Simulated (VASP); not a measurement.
# Na5CuTe4 (F-43m) in VASP: a series of runs

The runs below take Na5CuTe4 through single point, relaxation of cell and atoms, with PBE.

Everything below comes from runs of VASP 6.6.1. Logs are shortened: lines on timing, memory, paths and dates and some standing lists are left out, and cuts for length are marked.

### Step 1. The cell of the first run

It takes space group F-43m (No. 216, cubic). The conventional cell has a = 10.878 Å, b = 10.878 Å, c = 10.878 Å, α = 90.00°, β = 90.00°, γ = 90.00°. Na (site symmetry 3m) has 4 Na at 2.76 to 3.19 Å within 3.6 Å. Within 3.6 Å of Na (site symmetry -43m) lie 4 Na at 2.76 Å. Cu (site symmetry -43m) has 4 Te at 2.52 Å within 3.3 Å. Within 3.3 Å of Te (site symmetry 3m) lie 1 Cu at 2.52 Å.

The cell was generated, and may not be a known phase.

### Step 2. Single point, PBE

INCAR

```
PREC = Accurate ; ENCUT = 520
EDIFF = 1E-6 ; ISMEAR = 0
SIGMA = 0.1 ; LREAL = False
LASPH = True ; NELM = 80
ALGO = Fast ; ISIF = 2
LWAVE = False ; LCHARG = False
GGA = PE ; NBANDS = 46
```

KPOINTS

```
regular mesh
0
Gamma
  6 6 6
```

POSCAR

```
Na5CuTe4
1.0
    0.0000000000      5.4391657939      5.4391657939
    5.4391657939      0.0000000000      5.4391657939
    5.4391657939      5.4391657939      0.0000000000
Na Cu Te
5 1 4
Direct
    0.1464099981      0.5607700058      0.1464099981
    0.1464099981      0.1464099981      0.1464099981
    0.5607700058      0.1464099981      0.1464099981
    0.1464099981      0.1464099981      0.5607700058
    0.0000000000      0.0000000000      0.0000000000
    0.7500000000      0.7500000000      0.7500000000
    0.6165161440      0.1504515679      0.6165161440
    0.6165161440      0.6165161440      0.6165161440
    0.1504515679      0.6165161440      0.6165161440
    0.6165161440      0.6165161440      0.1504515679
```

Potentials or basis: VASP PAW PBE potentials, release 64 (Na_pv, Cu, Te).

The run is started by

```console
cat potpaw_PBE.64/Na_pv/POTCAR potpaw_PBE.64/Cu/POTCAR potpaw_PBE.64/Te/POTCAR > POTCAR
mpirun -np 1 vasp_std > vasp.out
```

OUTCAR:

```text
PREC = Accurate
   ENCUT = 520
   EDIFF = 1E-6
   ISMEAR = 0
   LREAL = False
   LASPH = True
   NELM = 80
   ISIF = 2
   GGA = PE

 ion  position               nearest neighbor table
   1  0.146  0.561  0.146-   5 2.76
   2  0.146  0.146  0.146-   5 2.76
   3  0.561  0.146  0.146-   5 2.76
   4  0.146  0.146  0.561-   5 2.76
   5  0.000  0.000  0.000-   1 2.76   3 2.76   4 2.76   2 2.76
   6  0.750  0.750  0.750-   7 2.52   9 2.52  10 2.52   8 2.52
   7  0.617  0.150  0.617-   6 2.52   8 3.59   9 3.59  10 3.59
   8  0.617  0.617  0.617-   6 2.52   7 3.59   9 3.59  10 3.59
   9  0.150  0.617  0.617-   6 2.52   7 3.59   8 3.59  10 3.59
  10  0.617  0.617  0.150-   6 2.52   7 3.59   8 3.59   9 3.59

  LATTYP: Found a face centered cubic cell.
 ALAT       =    10.8783315878

  Lattice vectors:

 A1 = (   0.0000000000,   5.4391657939,   5.4391657939)
 A2 = (   5.4391657939,   0.0000000000,   5.4391657939)
 A3 = (   5.4391657939,   5.4391657939,   0.0000000000)

Analysis of symmetry for initial positions (statically):
=====================================================================
 Subroutine PRICEL returns:
 Original cell was already a primitive cell.

 Routine SETGRP: Setting up the symmetry group for a
 face centered cubic supercell.

 Subroutine GETGRP returns: Found 24 space group operations
 (whereof 24 operations were pure point group operations)
 out of a pool of 48 trial point group operations.

The static configuration has the point symmetry T_d .

Analysis of symmetry for dynamics (positions and initial velocities):
=====================================================================
 Subroutine PRICEL returns:
 Original cell was already a primitive cell.

 Routine SETGRP: Setting up the symmetry group for a
 face centered cubic supercell.

 Subroutine GETGRP returns: Found 24 space group operations
 (whereof 24 operations were pure point group operations)
 out of a pool of 48 trial point group operations.

The dynamic configuration has the point symmetry T_d .

 Subroutine INISYM returns: Found 24 space group operations
 (whereof 24 operations are pure point group operations),
 and found     1 'primitive' translations

----------------------------------------------------------------------------------------

                                     Primitive cell

  volume of cell :     321.8303

  direct lattice vectors                    reciprocal lattice vectors
     0.000000000  5.439165794  5.439165794    -0.091925861  0.091925861  0.091925861
     5.439165794  0.000000000  5.439165794     0.091925861 -0.091925861  0.091925861
     5.439165794  5.439165794  0.000000000     0.091925861  0.091925861 -0.091925861

  length of vectors
     7.692142034  7.692142034  7.692142034     0.159220262  0.159220262  0.159220262

  position of ions in fractional coordinates (direct lattice)
     0.146409998  0.560770006  0.146409998
     0.146409998  0.146409998  0.146409998
     0.560770006  0.146409998  0.146409998
     0.146409998  0.146409998  0.560770006
     0.000000000  0.000000000  0.000000000
     0.750000000  0.750000000  0.750000000
     0.616516144  0.150451568  0.616516144
     0.616516144  0.616516144  0.616516144
     0.150451568  0.616516144  0.616516144
     0.616516144  0.616516144  0.150451568

  ion indices of the primitive-cell ions
   primitive index   ion index
                 1           1
                 2           2
                 3           3
                 4           4
                 5           5
                 6           6
                 7           7
                 8           8
                 9           9
                10          10

----------------------------------------------------------------------------------------

 KPOINTS: regular mesh

Automatic generation of k-mesh.
 Grid dimensions read from file:
 generate k-points for:    6    6    6

 Generating k-lattice:

  Cartesian coordinates                     Fractional coordinates (reciprocal lattice)
    -0.015320977  0.015320977  0.015320977     0.166666667  0.000000000  0.000000000
     0.015320977 -0.015320977  0.015320977     0.000000000  0.166666667  0.000000000
     0.015320977  0.015320977 -0.015320977     0.000000000  0.000000000  0.166666667

  Length of vectors
     0.026536710  0.026536710  0.026536710

  Shift w.r.t. Gamma in fractional coordinates (k-lattice)
     0.000000000  0.000000000  0.000000000

 Subroutine IBZKPT returns following result:
 ===========================================

 Found     16 irreducible k-points:

 Following reciprocal coordinates:
            Coordinates               Weight
  0.000000  0.000000  0.000000      1.000000
  0.166667  0.000000  0.000000      8.000000
  0.333333  0.000000  0.000000      8.000000
  0.500000  0.000000  0.000000      4.000000
  0.166667  0.166667  0.000000      6.000000
  0.333333  0.166667  0.000000     24.000000
[... 8 lines left out ...]
[... 35 lines left out ...]
   ISMEAR =     0;   SIGMA  =   0.10  broadening in eV -4-tet -1-fermi 0-gaus
   EFERMI_NEDOS =   21; number of points for ismear=-14 and -15
   IALGO  =     68    algorithm
   IMIX   =      4    mixing-type and parameters
     AMIX     =   0.40;   BMIX     =  1.00
     AMIX_MAG =   1.60;   BMIX_MAG =  1.00
  volume/ion in A,a.u.               =      32.18       217.18
  Fermi-wavevector in a.u.,A,eV,Ry     =   0.984537  1.860504 13.188296  0.969312
  Thomas-Fermi vector in A             =   2.115777
   LORBIT       =      0    0 simple, 1 ext, 2 COOP (PROOUT), +10 PAW based schemes
   GGA     = PE    functional components
   LHFCALC =     F    Hartree Fock is set to
   AEXX    =    0.0000 exact exchange contribution
   IVDW    =     0    specifies the selected vdW correction
   LEPSILON=     F    determine dielectric tensor
   LRPA    =     F    only Hartree local field effects (RPA)
 non-spin polarized calculation
 RMM-DIIS sequential band-by-band and
 Gauss-broadening in eV      SIGMA  =   0.10
  energy-cutoff  :      520.00
  volume of cell :      321.83
 maximum number of plane-waves:      8694
 NGX is ok and might be reduce to    60

 number of electron      70.0000019 magnetization

 Free energy of the ion-electron system (eV)
  ---------------------------------------------------
  ext. energy  EPLUGINS =         0.00000000
  ---------------------------------------------------
  free energy    TOTEN  =       -22.03109822 eV

  energy without entropy =      -21.97410436  energy(sigma->0) =      -22.00260129

 E-fermi :   2.8049     XC(G=0):  -7.8958

 val. band max:        2.7962576347   @ k =   0.5000   0.3333   0.1667
 cond. band min:       2.8196609341   @ k =   0.5000   0.3333   0.0000
 fundamental gap:      0.0234032994
 Fermi energy:         2.8049129931

 k-point     1 :       0.0000    0.0000    0.0000
  band No.  band energies     occupation
      1     -23.6036      2.00000
      2     -23.6035      2.00000
      3     -23.6035      2.00000
      4     -22.6388      2.00000
      5     -22.5713      2.00000
      6     -22.5713      2.00000
[... 38 lines left out ...]
     45       7.1514      0.00000
     46       7.4101      0.00000

 k-point     2 :       0.1667    0.0000    0.0000
  band No.  band energies     occupation
      1     -23.6036      2.00000
      2     -23.6035      2.00000
      3     -23.6035      2.00000
      4     -22.6373      2.00000
      5     -22.5728      2.00000
      6     -22.5714      2.00000
[... 38 lines left out ...]
     45       7.0275      0.00000
     46       7.5560      0.00000

 k-point     3 :       0.3333    0.0000    0.0000
  band No.  band energies     occupation
      1     -23.6037      2.00000
      2     -23.6035      2.00000
      3     -23.6035      2.00000
      4     -22.6341      2.00000
      5     -22.5759      2.00000
      6     -22.5715      2.00000
[... 626 lines left out ...]
     45       7.3047      0.00000
     46       7.6697      0.00000

 k-point    16 :      -0.3333    0.5000    0.1667
  band No.  band energies     occupation
      1     -23.6039      2.00000
      2     -23.6035      2.00000
      3     -23.6035      2.00000
      4     -22.6299      2.00000
      5     -22.5798      2.00000
      6     -22.5717      2.00000
[... 38 lines left out ...]
     45       7.3691      0.00000
     46       7.4865      0.00000

------------------------ aborting loop because EDIFF is reached ----------------------------------------

  FORCE on cell =-STRESS in cart. coord.  units (eV):
  Direction    XX          YY          ZZ          XY          YZ          ZX
  --------------------------------------------------------------------------------------
  -------------------------------------------------------------------------------------
  Total        0.1276481      0.1276481      0.1276481     -0.0000000     -0.0000000      0.0000000
  in kB        0.6354746      0.6354746      0.6354746     -0.0000000     -0.0000000      0.0000000
  external PRESSURE =       0.6354746 kB  Pullay stress =       0.0000000 kB

 VOLUME and BASIS-vectors are now :
 -----------------------------------------------------------------------------
  energy-cutoff  :      520.00
  volume of cell :      321.83
      direct lattice vectors                 reciprocal lattice vectors
     0.000000000  5.439165794  5.439165794    -0.091925861  0.091925861  0.091925861
     5.439165794  0.000000000  5.439165794     0.091925861 -0.091925861  0.091925861
     5.439165794  5.439165794  0.000000000     0.091925861  0.091925861 -0.091925861

 POSITION                                       TOTAL-FORCE (eV/Angst)
 -----------------------------------------------------------------------------------
      3.84647      1.59270      3.84647         0.004335     -0.004335      0.004335
      1.59270      1.59270      1.59270        -0.004335     -0.004335     -0.004335
      1.59270      3.84647      3.84647        -0.004335      0.004335      0.004335
      3.84647      3.84647      1.59270         0.004335      0.004335     -0.004335
      0.00000      0.00000      0.00000         0.000000     -0.000000     -0.000000
      8.15875      8.15875      8.15875         0.000000     -0.000000     -0.000000
      4.17166      6.70667      4.17166         0.021545     -0.021545      0.021545
      6.70667      6.70667      6.70667        -0.021545     -0.021545     -0.021545
      6.70667      4.17166      4.17166        -0.021545      0.021545      0.021545
      4.17166      4.17166      6.70667         0.021545      0.021545     -0.021545
 -----------------------------------------------------------------------------------
    total drift:                               -0.000000     -0.000000     -0.000001

  FREE ENERGIE OF THE ION-ELECTRON SYSTEM (eV)
  ---------------------------------------------------
  free  energy   TOTEN  =       -22.0310982236 eV

  energy  without entropy=      -21.9741043555  energy(sigma->0) =      -22.00260129
```

It took 4.2 min on 1 thread of Intel Xeon 6975P-C (Granite Rapids), shared host; peak memory 0.62 GiB.

What came out:

| Quantity | Value |
| --- | --- |
| Free energy | -22.0311 eV |
| Pressure | 0.1 GPa |
| Largest force | 0.037 eV/Å |
| Band gap on the k mesh | zero (bands 35 and 36 overlap by 0.57 eV) |

Forces on the atoms (eV/Å):
```
Na   0.004 -0.004  0.004
Na  -0.004 -0.004 -0.004
Na  -0.004  0.004  0.004
Na   0.004  0.004 -0.004
Na   0.000  0.000  0.000
Cu   0.000  0.000  0.000
Te   0.022 -0.022  0.022
Te  -0.022 -0.022 -0.022
Te  -0.022  0.022  0.022
Te   0.022  0.022 -0.022
```

Caveat: spin-orbit coupling is left out, which moves the levels of the heavy elements.

### Step 3. Relaxation of cell and atoms, PBE

This run uses another cell than the first one, of 27.80 Å³/atom.

INCAR

```
SYSTEM = Na5CuTe4
PREC = Accurate
ENCUT = 600
EDIFF = 1E-6
ISMEAR = 0
SIGMA = 0.1
LREAL = .FALSE.
LASPH = .TRUE.
NELM = 60
ALGO = Fast
ISIF = 3
LWAVE = .FALSE.
LCHARG = .FALSE.
GGA = PE
IBRION = 2
NSW = 90
EDIFFG = -0.04
```

KPOINTS

```
regular mesh
0
G
  4 4 4
  0 0 0
```

POSCAR

```
Na5CuTe4
1.0
    0.0000000000      5.1801616500      5.1801616500
    5.1801616500      0.0000000000      5.1801616500
    5.1801616500      5.1801616500      0.0000000000
Na Cu Te
5 1 4
Direct
    0.8802819600      0.8802819600      0.8802819600
    0.8802819600      0.8802819600      0.3591541300
    0.8802819600      0.3591541300      0.8802819600
    0.3591541300      0.8802819600      0.8802819600
    0.0000000000      0.0000000000      0.0000000000
    0.2500000000      0.2500000000      0.2500000000
    0.3748452100      0.3748452100      0.3748452100
    0.3748452100      0.3748452100      0.8754643600
    0.3748452100      0.8754643600      0.3748452100
    0.8754643600      0.3748452100      0.3748452100
```

Potentials or basis: VASP PAW PBE potentials, release 64 (Na_pv, Cu, Te).

The run is started by

```console
cat potpaw_PBE.64/Na_pv/POTCAR potpaw_PBE.64/Cu/POTCAR potpaw_PBE.64/Te/POTCAR > POTCAR
mpirun -np 1 vasp_std > vasp.out
```

Run time: 19 min. Hardware: 1 thread of Intel Xeon 6975P-C (Granite Rapids), shared host; peak memory 0.62 GiB.

Results (log left out):

* Free energy: -22.0872 eV
* Relaxed volume: 32.11 Å³/atom
* Relaxed cell: a = 7.686 Å, b = 7.686 Å, c = 7.686 Å, α = 60.00°, β = 60.00°, γ = 60.00°
* Space group after relaxing (to 0.1 Å): F-43m (No. 216)
* Energy gained by relaxing: 395.4 meV/atom
* Ionic steps: 13
* Pressure after relaxing: 0.0 GPa
* Largest force after relaxing: 0.018 eV/Å
* Band gap on the k mesh: zero (bands 35 and 36 overlap by 0.70 eV)

Forces on the atoms (eV/Å):
```
Na   0.010  0.010  0.010
Na  -0.010 -0.010  0.010
Na  -0.010  0.010 -0.010
Na   0.010 -0.010 -0.010
Na   0.000  0.000  0.000
Cu   0.000  0.000  0.000
Te   0.006  0.006  0.006
Te  -0.006 -0.006  0.006
Te  -0.006  0.006 -0.006
Te   0.006 -0.006 -0.006
```

Step by step:
```tsv
step	energy change (eV)	largest force (eV/Å)	pressure (GPa)	volume (Å³)
1	0.0000	3.5511	9.52	278.01
2	-2.9421	1.1119	-0.98	349.90
3	-2.9469	1.1751	-0.32	344.82
4	-2.9467	1.1470	-0.76	347.05
5	-3.2316	0.9590	-0.75	343.14
6	-3.8026	0.4503	-0.42	331.58
7	-3.2891	1.2098	2.07	309.25
8	-3.9144	0.2087	-0.07	326.04
9	-3.9291	0.3108	0.21	323.24
10	-3.9292	0.2930	0.13	323.71
11	-3.9497	0.0584	-0.22	325.40
12	-3.9501	0.0275	-0.25	325.65
13	-3.9544	0.0179	0.00	321.11
```

Final structure:
```
CELL_PARAMETERS angstrom
0.00000 5.43513 5.43513
5.43513 0.00000 5.43513
5.43513 5.43513 0.00000
ATOMIC_POSITIONS crystal
Na 0.85349 0.85349 0.85349
Na 0.85349 0.85349 0.43953
Na 0.85349 0.43953 0.85349
Na 0.43953 0.85349 0.85349
Na 0.00000 0.00000 0.00000
Cu 0.25000 0.25000 0.25000
Te 0.38383 0.38383 0.38383
Te 0.38383 0.38383 0.84852
Te 0.38383 0.84852 0.38383
Te 0.84852 0.38383 0.38383
```

Levels at points of the mesh, in eV from the Fermi level:
| k point | band 30 | band 31 | band 32 | band 33 | band 34 | band 35 | band 36 | band 37 | band 38 | band 39 |
| --- | --- | --- | --- | --- | --- | --- | --- | --- | --- | --- |
| (0.00, 0.00, 0.00) | -1.85 | -1.61 | 0.07 | 0.07 | 0.07 | 0.62 | 0.64 | 0.64 | 0.64 | 1.26 |
| (0.50, 0.00, 0.00) | -1.77 | -1.69 | -1.18 | -1.18 | -0.53 | 0.08 | 0.18 | 0.62 | 0.62 | 1.77 |
| (0.50, 0.50, 0.00) | -1.66 | -1.63 | -1.63 | -1.63 | -0.75 | 0.32 | 0.33 | 0.51 | 0.51 | 2.30 |

Caveat: the volume moved by over 15 % at a fixed basis, so the end points are rough; spin-orbit coupling is left out, which moves the levels of the heavy elements.

### Step 4. Relaxation of cell and atoms, PBE

This run uses another cell than the first one, of 31.75 Å³/atom.

INCAR

```
ALGO = Fast
EDIFF = 1E-6
EDIFFG = -0.01
ENCUT = 600
GGA = PE
IBRION = 2
ISIF = 3
ISMEAR = 0
LASPH = T
LCHARG = F
LREAL = F
LWAVE = F
NELM = 100
NSW = 100
PREC = Accurate
SIGMA = 0.1
```

KPOINTS

```
k-points
0
Gamma
  6 6 6
```

POSCAR

```
Na5CuTe4
1.0
    0.0000000000      5.4147473136      5.4147473136
    5.4147473136      0.0000000000      5.4147473136
    5.4147473136      5.4147473136      0.0000000000
Na Cu Te
5 1 4
Direct
    0.1465654173      0.5603037480      0.1465654173
    0.1465654173      0.1465654173      0.1465654173
    0.5603037480      0.1465654173      0.1465654173
    0.1465654173      0.1465654173      0.5603037480
    0.0000000000      0.0000000000      0.0000000000
    0.7500000000      0.7500000000      0.7500000000
    0.6157312288      0.1528063136      0.6157312288
    0.6157312288      0.6157312288      0.6157312288
    0.1528063136      0.6157312288      0.6157312288
    0.6157312288      0.6157312288      0.1528063136
```

The run is started by

```console
cat potpaw_PBE.64/Na_pv/POTCAR potpaw_PBE.64/Cu/POTCAR potpaw_PBE.64/Te/POTCAR > POTCAR
mpirun -np 1 vasp_std > vasp.out
```

Wall time 23 min (1 thread of Intel Xeon 6975P-C (Granite Rapids), shared host); peak memory 0.73 GiB.

The run converged. Its results:

| Property | Result |
| --- | --- |
| Free energy | -22.0313 eV |
| Relaxed volume | 32.19 Å³/atom |
| Relaxed cell | a = 7.693 Å, b = 7.693 Å, c = 7.693 Å, α = 60.00°, β = 60.00°, γ = 60.00° |
| Space group after relaxing (to 0.1 Å) | F-43m (No. 216) |
| Energy gained by relaxing | 0.4 meV/atom |
| Ionic steps | 8 |
| Pressure after relaxing | 0.0 GPa |
| Largest force after relaxing | 0.006 eV/Å |
| Band gap on the k mesh | zero (bands 35 and 36 overlap by 0.57 eV) |

Forces in eV/Å, atoms in the order of the input:
```
Na   0.004 -0.004  0.004
Na  -0.004 -0.004 -0.004
Na  -0.004  0.004  0.004
Na   0.004  0.004 -0.004
Na   0.000  0.000  0.000
Cu   0.000  0.000  0.000
Te   0.001 -0.001  0.001
Te  -0.001 -0.001 -0.001
Te  -0.001  0.001  0.001
Te   0.001  0.001 -0.001
```

The path:
| step | energy change (eV) | largest force (eV/Å) | pressure (GPa) | volume (Å³) |
| --- | --- | --- | --- | --- |
| 1 | 0.0000 | 0.0325 | 0.26 | 317.52 |
| 2 | -0.0026 | 0.0447 | 0.08 | 319.84 |
| 3 | -0.0030 | 0.0568 | -0.08 | 322.54 |
| 4 | -0.0032 | 0.0518 | -0.03 | 321.57 |
| 5 | -0.0037 | 0.0287 | -0.01 | 321.71 |
| 6 | -0.0039 | 0.0113 | 0.00 | 321.82 |
| 7 | -0.0039 | 0.0233 | 0.02 | 322.03 |
| 8 | -0.0040 | 0.0062 | -0.01 | 321.89 |

Final structure:
```xyz
10
Lattice="0.0000 5.4395 5.4395 5.4395 0.0000 5.4395 5.4395 5.4395 0.0000" Properties=species:S:1:pos:R:3 pbc="T T T"
Na    3.8469    1.5926    3.8469
Na    1.5926    1.5926    1.5926
Na    1.5926    3.8469    3.8469
Na    3.8469    3.8469    1.5926
Na    0.0000    0.0000    0.0000
Cu    8.1593    8.1593    8.1593
Te    4.1746    6.7044    4.1746
Te    6.7044    6.7044    6.7044
Te    6.7044    4.1746    4.1746
Te    4.1746    4.1746    6.7044
```

Levels at points of the mesh, in eV from the Fermi level:
```csv
k point,band 32,band 33,band 34,band 35,band 36,band 37,band 38,band 39
"(0.00, 0.00, 0.00)",0.02,0.02,0.02,0.55,0.55,0.55,0.60,1.23
"(0.50, 0.00, 0.00)",-1.25,-1.25,-0.55,0.04,0.14,0.53,0.53,1.73
"(0.50, 0.50, 0.00)",-1.70,-1.67,-0.81,0.29,0.29,0.44,0.44,2.27
```

Caveat: spin-orbit coupling is left out, which moves the levels of the heavy elements.

### Step 5. Summary

```csv
task,cell,k mesh,cutoff (eV),gap on the mesh (eV),pressure (GPa),relaxed volume (Å³/atom),largest force (eV/Å)
single point,"a = 7.692 Å, angles 60.0°, 10 atoms, atomic positions A",6 × 6 × 6,520,none,0.1,-,0.04
relaxation of cell and atoms,"relaxed from a = 7.326 Å, angles 60.0°, 10 atoms, atomic positions B",4 × 4 × 4,600,none,0.0,32.11,0.02
relaxation of cell and atoms,"relaxed from a = 7.658 Å, angles 60.0°, 10 atoms, atomic positions C",6 × 6 × 6,600,none,0.0,32.19,0.01
```

Alike in all rows: level PBE; potentials or basis VASP PAW PBE potentials, release 64 (Na_pv, Cu, Te); no spin polarisation; smearing gaussian 0.1 eV.

Caveats: spin-orbit coupling is left out, which moves the levels of the heavy elements; the volume moved by over 15 % at a fixed basis, so the end points are rough (at least some runs).

Total energies depend on the potentials used, so only differences within one code and one set of settings carry meaning.

The gap in the log of VASP goes by the Fermi energy; the results here count the filled bands.